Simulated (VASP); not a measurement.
Runs of VASP 6.6.1 on LaP. The structure is that of space group Fm-3m (No. 225), or close to it. The cells are those of the table. 

```csv
cell,cutoff (eV),gap on the mesh (eV),pressure (GPa)
"a = 4.282 Å, angles 59.3°, 2 atoms",520,none,-3.3
"a = 4.239 Å, angles 60.7°, 2 atoms",520,none,-3.3
"a = 4.303 Å, angles 58.7°, 2 atoms",520,none,-3.3
"a = 4.303, b = 4.303, c = 4.346 Å, angles 59.7, 59.7, 60.7°, 2 atoms",400,none,-5.7
"a = 4.218, b = 4.218, c = 4.175 Å, angles 60.3, 60.3, 59.3°, 2 atoms",400,none,(a)
```

Alike in all rows: task electric field gradients; level LDA; potentials or basis VASP PAW LDA potentials, release 64 (La, P); no spin polarisation; k mesh 10 × 10 × 10; smearing fermi-dirac 0.03 eV.

Problem. Fill in the values left out.

Solution. (a) -0.2.

Caveats: semilocal functionals underestimate gaps, and a narrow one can read as zero; spin-orbit coupling is left out, which moves the levels of the heavy elements; the cell stands under tension (at least some runs).

A k mesh can miss the band edges, and the runs leave out spin-orbit coupling on La.

A gap of «none» marks levels without a gap at the run's occupations.

Timing: 5 timed runs behind this (inputs of 2 atoms) needed 54 to 76 s of wall time each (median 71 s), on one MPI rank of Intel Xeon 8481C or Intel Xeon Platinum 8375C (Ice Lake). Launch command: `mpirun -np 1 vasp_std > vasp.out`. The hosts were shared with other jobs.
